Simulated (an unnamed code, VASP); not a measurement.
# CsCl: VASP beside the unnamed code

```
Cs Cl
1.0
     0.00000    3.50655    3.50655
     3.50655    0.00000    3.50655
     3.50655    3.50655    0.00000
Cs Cl
1 1
Direct
  0.00000 0.00000 0.00000
  0.50000 0.50000 0.50000
```

Alike in both runs: task single point; functional PBE; k mesh 2 × 2 × 2; no spin polarisation.

|  | VASP | unnamed code |
| --- | --- | --- |
| version | VASP 6.6.1 | unnamed code |
| potentials or method | VASP PAW PBE potentials, release 64 (Cs_sv, Cl), cutoff 500 eV | scalar-relativistic, plane waves, PAW |
| occupations | methfessel-paxton of order 1, width 0.136057 eV | methfessel-paxton of order 1 |
| valence electrons in the cell | 16 | 16 |

```tsv
	VASP	unnamed code	unnamed code less VASP
gap on the k mesh at the Fermi level (eV)	4.89	4.90	+0.010
least direct gap on the mesh (eV)	4.91	4.92	+0.013
pressure (GPa)	0.5	0.4	-0.01
```

The k mesh is coarse, so the values compare programs but aren't converged. Neither program's run includes spin-orbit coupling.

Run times:

- unnamed code: 2.6 s of wall time on 1 thread (processor not recorded), started by `dft run input.yaml --threads 1 --pin off --max-ram 1331MiB --backend cpu --events-out ev --progress --plain --runs-dir out`.

Each time is that of a single run on a host shared with other jobs, which can slow it. A time includes anything else that the run computed. The unnamed code was a development build.
